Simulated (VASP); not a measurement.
# GaN in VASP: single point with PBE+D3(BJ)

Aim: the single point of GaN with PBE+D3(BJ).

Program: VASP 6.6.1. These are calculated values, not measurements. Logs are shortened: lines on timing, memory, paths and dates and some standing lists are left out, and cuts for length are marked.

## 1. The cell of the first run

The cell holds a slab with vacuum, 2 atoms: a = 3.149 Å, b = 3.149 Å, c = 18.200 Å, α = 90.00°, β = 90.00°, γ = 120.00°.

## 2. Single point, PBE+D3(BJ)

File INCAR:

```
PREC = Accurate
ENCUT = 520
EDIFF = 1E-6
ISMEAR = 0
SIGMA = 0.04
LREAL = F
LASPH = T
NELM = 120
ALGO = Normal
ISIF = 2
LWAVE = F
LCHARG = F
LDIPOL = T
IDIPOL = 3
DIPOL = 0.5 0.5 0.394
GGA = PE
IVDW = 12
NBANDS = 16
GGA_COMPAT = F
NELMDL = -8
```

File KPOINTS:

```
Automatic mesh
0
Gamma
  12 12 1
```

File POSCAR:

```
GaN
1.0
    3.1488879076      0.0000000000      0.0000000000
   -1.5744439538      2.7270169217      0.0000000000
    0.0000000000      0.0000000000     18.2000000000
Ga N
1 1
Direct
    0.3333333333      0.6666666667      0.3944360856
    0.6666666667      0.3333333333      0.3936567537
```

Potentials or basis: VASP PAW PBE potentials, release 64 (Ga_d, N).

Started as:

```bash
$ cat potpaw_PBE.64/Ga_d/POTCAR potpaw_PBE.64/N/POTCAR > POTCAR
$ mpirun -np 1 vasp_std > vasp.out
```

OUTCAR:

```text
PREC = Accurate
   ENCUT = 520
   EDIFF = 1E-6
   ISMEAR = 0
   LREAL = F
   LASPH = T
   NELM = 120
   ISIF = 2
   GGA = PE
   IVDW = 12
   NELMDL = -8
 IVDW          = 12

 ion  position               nearest neighbor table
   1  0.333  0.667  0.394-   2 1.82   2 1.82   2 1.82
   2  0.667  0.333  0.394-   1 1.82   1 1.82   1 1.82

  LATTYP: Found a hexagonal cell.
 ALAT       =     3.1488879076
 C/A-ratio  =     5.7798183149

  Lattice vectors:

 A1 = (   3.1488879076,   0.0000000000,   0.0000000000)
 A2 = (  -1.5744439538,   2.7270169217,   0.0000000000)
 A3 = (   0.0000000000,   0.0000000000,  18.2000000000)

Analysis of symmetry for initial positions (statically):
=====================================================================
 Subroutine PRICEL returns:
 Original cell was already a primitive cell.

 Routine SETGRP: Setting up the symmetry group for a
 hexagonal supercell.

 Subroutine GETGRP returns: Found  6 space group operations
 (whereof  6 operations were pure point group operations)
 out of a pool of 24 trial point group operations.

The static configuration has the point symmetry C_3v.

Analysis of symmetry for dynamics (positions and initial velocities):
=====================================================================
 Subroutine PRICEL returns:
 Original cell was already a primitive cell.

 Routine SETGRP: Setting up the symmetry group for a
 hexagonal supercell.

 Subroutine GETGRP returns: Found  6 space group operations
 (whereof  6 operations were pure point group operations)
 out of a pool of 24 trial point group operations.

The dynamic configuration has the point symmetry C_3v.

 Subroutine INISYM returns: Found  6 space group operations
 (whereof  6 operations are pure point group operations),
 and found     1 'primitive' translations

----------------------------------------------------------------------------------------

                                     Primitive cell

  volume of cell :     156.2847

  direct lattice vectors                    reciprocal lattice vectors
     3.148887908  0.000000000  0.000000000     0.317572435  0.183350531  0.000000000
    -1.574443954  2.727016922  0.000000000     0.000000000  0.366701062  0.000000000
     0.000000000  0.000000000 18.200000000     0.000000000  0.000000000  0.054945055

  length of vectors
     3.148887908  3.148887908 18.200000000     0.366701062  0.366701062  0.054945055

  position of ions in fractional coordinates (direct lattice)
     0.333333333  0.666666667  0.394436086
     0.666666667  0.333333333  0.393656754

  ion indices of the primitive-cell ions
   primitive index   ion index
                 1           1
                 2           2

----------------------------------------------------------------------------------------

 KPOINTS: Automatic mesh

Automatic generation of k-mesh.
 Grid dimensions read from file:
 generate k-points for:   12   12    1

 Generating k-lattice:

  Cartesian coordinates                     Fractional coordinates (reciprocal lattice)
     0.026464370  0.015279211  0.000000000     0.083333333  0.000000000  0.000000000
     0.000000000  0.030558422  0.000000000     0.000000000  0.083333333  0.000000000
     0.000000000  0.000000000  0.054945055     0.000000000  0.000000000  1.000000000

  Length of vectors
     0.030558422  0.030558422  0.054945055

  Shift w.r.t. Gamma in fractional coordinates (k-lattice)
     0.000000000  0.000000000  0.000000000

 Subroutine IBZKPT returns following result:
 ===========================================

 Found     19 irreducible k-points:

 Following reciprocal coordinates:
            Coordinates               Weight
  0.000000  0.000000  0.000000      1.000000
  0.083333 -0.000000  0.000000      6.000000
  0.166667 -0.000000  0.000000      6.000000
  0.250000 -0.000000  0.000000      6.000000
  0.333333  0.000000  0.000000      6.000000
  0.416667 -0.000000  0.000000      6.000000
[... 11 lines left out ...]
  0.333333  0.250000  0.000000     12.000000
  0.333333  0.333333  0.000000      2.000000
   k-points           NKPTS =     19   k-points in BZ     NKDIM =     19   number of bands    NBANDS=     16
   number of dos      NEDOS =    301   number of ions     NIONS =      2
   total plane-waves  NPLWV =  80640
   dimension x,y,z NGX =    24 NGY =   24 NGZ =  140
   dimension x,y,z NGXF=    48 NGYF=   48 NGZF=  280
   ions per type =               1   1
   NGX,Y,Z   is equivalent  to a cutoff of  12.67, 12.67, 12.79 a.u.
   NGXF,Y,Z  is equivalent  to a cutoff of  25.34, 25.34, 25.58 a.u.
 SYSTEM =  unknown system
   PREC   = accura    normal or accurate (medium, high low for compatibility)
   ISTART =      0    job   : 0-new  1-cont  2-samecut
   ICHARG =      2    charge: 1-file 2-atom 10-const
   ISPIN  =      1    spin polarized calculation?
   LNONCOLLINEAR =      F non collinear calculations
   LSORBIT =      F    spin-orbit coupling
   LASPH  =      T    aspherical Exc in radial PAW
   ENCUT  =  520.0 eV  38.22 Ry    6.18 a.u.   5.85  5.85 33.84*2*pi/ulx,y,z
   NELM   =    120;   NELMIN=  2; NELMDL= -8     # of ELM steps
   EDIFF  = 0.1E-05   stopping-criterion for ELM
   LREAL  =      F    real-space projection
[... 7 lines left out ...]
   TEBEG  =    0.0;   TEEND  =   0.0 temperature during run
   PSTRESS=    0.0 pullay stress
   NELECT =      18.0000    total number of electrons
   NUPDOWN=      -1.0000    fix difference up-down
   EMIN   =  10.00;   EMAX   =-10.00  energy-range for DOS
   EFERMI =   0.00;   METHOD = LEGACY
   ISMEAR =     0;   SIGMA  =   0.04  broadening in eV -4-tet -1-fermi 0-gaus
   EFERMI_NEDOS =   21; number of points for ismear=-14 and -15
   IALGO  =     38    algorithm
   IMIX   =      4    mixing-type and parameters
     AMIX     =   0.40;   BMIX     =  1.00
     AMIX_MAG =   1.60;   BMIX_MAG =  1.00
  volume/ion in A,a.u.               =      78.14       527.33
  Fermi-wavevector in a.u.,A,eV,Ry     =   0.796514  1.505194  8.632011  0.634435
  Thomas-Fermi vector in A             =   1.903052
   LORBIT       =      0    0 simple, 1 ext, 2 COOP (PROOUT), +10 PAW based schemes
   GGA     = PE    functional components
   LHFCALC =     F    Hartree Fock is set to
   AEXX    =    0.0000 exact exchange contribution
   IVDW    =    12    specifies the selected vdW correction
   LEPSILON=     F    determine dielectric tensor
   LRPA    =     F    only Hartree local field effects (RPA)
 non-spin polarized calculation
 Gauss-broadening in eV      SIGMA  =   0.04
  energy-cutoff  :      520.00
  volume of cell :      156.28
 maximum number of plane-waves:      4230
 NGX is ok and might be reduce to    24
   NGX = 11   NGY = 11   NGZ = 67

 number of electron      18.0000010 magnetization

 dipolmoment           0.000000      0.000000     -0.004202 electrons x Angstroem

 Free energy of the ion-electron system (eV)
  ---------------------------------------------------
  ext. energy  EPLUGINS =         0.00000000
  ---------------------------------------------------
  free energy    TOTEN  =       -11.41163186 eV

  energy without entropy =      -11.41163186  energy(sigma->0) =      -11.41163186

 E-fermi :  -3.5607     XC(G=0):  -2.4367

 val. band max:       -3.7915422969   @ k =   0.3333   0.3333   0.0000
 cond. band min:      -1.3010553168   @ k =   0.0000   0.0000   0.0000
 fundamental gap:      2.4904869801
 Fermi energy:        -3.5607481791

 k-point     1 :       0.0000    0.0000    0.0000
  band No.  band energies     occupation
      1     -19.2975      2.00000
      2     -17.0898      2.00000
      3     -17.0898      2.00000
      4     -16.7685      2.00000
      5     -16.7685      2.00000
      6     -16.1304      2.00000
[... 8 lines left out ...]
     15       4.0187      0.00000
     16       4.4653      0.00000

 k-point     2 :       0.0833   -0.0000    0.0000
  band No.  band energies     occupation
      1     -19.2375      2.00000
      2     -17.0920      2.00000
      3     -17.0668      2.00000
      4     -16.7790      2.00000
      5     -16.7700      2.00000
      6     -16.0958      2.00000
[... 8 lines left out ...]
     15       4.1836      0.00000
     16       4.5132      0.00000

 k-point     3 :       0.1667   -0.0000    0.0000
  band No.  band energies     occupation
      1     -19.0769      2.00000
      2     -17.0900      2.00000
      3     -17.0027      2.00000
      4     -16.8071      2.00000
      5     -16.7740      2.00000
      6     -15.9859      2.00000
[... 8 lines left out ...]
     15       4.6295      0.00000
     16       4.6573      0.00000

 k-point     4 :       0.2500   -0.0000    0.0000
  band No.  band energies     occupation
      1     -18.8714      2.00000
      2     -17.0671      2.00000
      3     -16.9126      2.00000
      4     -16.8445      2.00000
      5     -16.7794      2.00000
      6     -15.7820      2.00000
[... 8 lines left out ...]
     15       4.9490      0.00000
     16       5.0544      0.00000

 k-point     5 :       0.3333    0.0000    0.0000
  band No.  band energies     occupation
      1     -18.6926      2.00000
      2     -17.0210      2.00000
      3     -16.8807      2.00000
      4     -16.8195      2.00000
      5     -16.7846      2.00000
      6     -15.4698      2.00000
[... 8 lines left out ...]
     15       5.4075      0.00000
     16       5.5404      0.00000

 k-point     6 :       0.4167   -0.0000    0.0000
  band No.  band energies     occupation
      1     -18.5847      2.00000
      2     -16.9751      2.00000
      3     -16.9064      2.00000
      4     -16.7896      2.00000
      5     -16.7478      2.00000
      6     -15.1155      2.00000
[... 8 lines left out ...]
     15       6.0566      0.00000
     16       6.3138      0.00000

 k-point     7 :       0.5000   -0.0000    0.0000
  band No.  band energies     occupation
      1     -18.5507      2.00000
      2     -16.9565      2.00000
      3     -16.9156      2.00000
      4     -16.7909      2.00000
      5     -16.7215      2.00000
      6     -14.9407      2.00000
[... 8 lines left out ...]
     15       6.5748      0.00000
     16       6.6753      0.00000

 k-point     8 :       0.0833    0.0833    0.0000
  band No.  band energies     occupation
      1     -19.1270      2.00000
      2     -17.0942      2.00000
      3     -17.0213      2.00000
      4     -16.7978      2.00000
      5     -16.7732      2.00000
      6     -16.0233      2.00000
[... 8 lines left out ...]
     15       4.5033      0.00000
     16       4.6081      0.00000

 k-point     9 :       0.1667    0.0833    0.0000
  band No.  band energies     occupation
      1     -18.9434      2.00000
      2     -17.0864      2.00000
      3     -16.9407      2.00000
      4     -16.8294      2.00000
      5     -16.7790      2.00000
      6     -15.8642      2.00000
[... 8 lines left out ...]
     15       4.8258      0.00000
     16       5.0461      0.00000
[... 77 lines left out ...]
 k-point    14 :       0.2500    0.1667    0.0000
  band No.  band energies     occupation
      1     -18.6237      2.00000
      2     -17.0466      2.00000
      3     -16.8823      2.00000
      4     -16.7994      2.00000
      5     -16.7811      2.00000
      6     -15.2917      2.00000
[... 8 lines left out ...]
     15       5.5128      0.00000
     16       5.8705      0.00000

 k-point    15 :       0.3333    0.1667    0.0000
  band No.  band energies     occupation
      1     -18.5302      2.00000
      2     -17.0114      2.00000
      3     -16.9001      2.00000
      4     -16.8066      2.00000
      5     -16.7381      2.00000
      6     -14.9255      2.00000
[... 8 lines left out ...]
     15       6.3214      0.00000
     16       6.4285      0.00000

 k-point    16 :       0.4167    0.1667    0.0000
  band No.  band energies     occupation
      1     -18.4998      2.00000
      2     -16.9951      2.00000
      3     -16.9064      2.00000
      4     -16.8096      2.00000
      5     -16.7247      2.00000
      6     -14.7530      2.00000
[... 8 lines left out ...]
     15       6.9557      0.00000
     16       7.0053      0.00000

 k-point    17 :       0.2500    0.2500    0.0000
  band No.  band energies     occupation
      1     -18.5231      2.00000
      2     -17.0309      2.00000
      3     -16.8935      2.00000
      4     -16.8133      2.00000
      5     -16.7422      2.00000
      6     -14.9208      2.00000
[... 8 lines left out ...]
     15       6.2265      0.00000
     16       6.3303      0.00000

 k-point    18 :       0.3333    0.2500    0.0000
  band No.  band energies     occupation
      1     -18.4700      2.00000
      2     -17.0155      2.00000
      3     -16.8981      2.00000
      4     -16.8233      2.00000
      5     -16.7286      2.00000
      6     -14.6414      2.00000
[... 8 lines left out ...]
     15       6.8671      0.00000
     16       7.0902      0.00000

 k-point    19 :       0.3333    0.3333    0.0000
  band No.  band energies     occupation
      1     -18.4478      2.00000
      2     -17.0168      2.00000
      3     -16.8952      2.00000
      4     -16.8316      2.00000
      5     -16.7284      2.00000
      6     -14.5243      2.00000
[... 8 lines left out ...]
     15       7.5748      0.00000
     16       7.9651      0.00000

------------------------ aborting loop because EDIFF is reached ----------------------------------------

 vacuum level on the upper side and lower side of the slab       (xc-potential included)        -0.213        -0.131

 Edisp (eV)   -0.18437

 E8    (eV) :    -0.0782

  FORCE on cell =-STRESS in cart. coord.  units (eV):
  Direction    XX          YY          ZZ          XY          YZ          ZX
  --------------------------------------------------------------------------------------
  -------------------------------------------------------------------------------------
  Total       2.03817     2.03817    -0.01589    -0.00000     0.00000     0.00000
  in kB      20.89463    20.89463    -0.16293    -0.00000     0.00000     0.00000
  external pressure =       13.88 kB  Pullay stress =        0.00 kB

 VOLUME and BASIS-vectors are now :
 -----------------------------------------------------------------------------
  energy-cutoff  :      520.00
  volume of cell :      156.28
      direct lattice vectors                 reciprocal lattice vectors
     3.148887908  0.000000000  0.000000000     0.317572435  0.183350531  0.000000000
    -1.574443954  2.727016922  0.000000000     0.000000000  0.366701062  0.000000000
     0.000000000  0.000000000 18.200000000     0.000000000  0.000000000  0.054945055

 POSITION                                       TOTAL-FORCE (eV/Angst)
 -----------------------------------------------------------------------------------
     -0.00000      1.81801      7.17874         0.000000     -0.000000     -0.044135
      1.57444      0.90901      7.16455        -0.000000      0.000000      0.044135
 -----------------------------------------------------------------------------------
    total drift:                                0.000005     -0.000004      0.000323

  FREE ENERGIE OF THE ION-ELECTRON SYSTEM (eV)
  ---------------------------------------------------
  free  energy   TOTEN  =       -11.5960001527 eV

  energy  without entropy=      -11.5960001527  energy(sigma->0) =      -11.59600015

 vacuum level on the upper side and lower side of the slab         1.294         1.379
```

Run time: 90 s. Hardware: 1 thread of Intel Xeon 8481C, shared host; peak memory 0.28 GiB.

What came out:

| Quantity | Value |
| --- | --- |
| Free energy | -11.5960 eV |
| Largest force | 0.044 eV/Å |
| Band gap on the k mesh | 2.49 eV (least direct gap 2.65 eV) |
| Dispersion energy per atom | -0.092 eV |

Forces on the atoms (eV/Å):
```
Ga   0.000  0.000 -0.044
N    0.000  0.000  0.044
```

Levels at points of the mesh, in eV from the valence-band top:
| k point | band 7 | band 8 | band 9 | band 10 | band 11 | band 12 |
| --- | --- | --- | --- | --- | --- | --- |
| (0.00, 0.00, 0.00) | -2.76 | -0.16 | -0.16 | 2.49 | 4.79 | 5.14 |
| (0.50, 0.00, 0.00) | -6.21 | -2.09 | -0.36 | 4.88 | 5.66 | 8.49 |
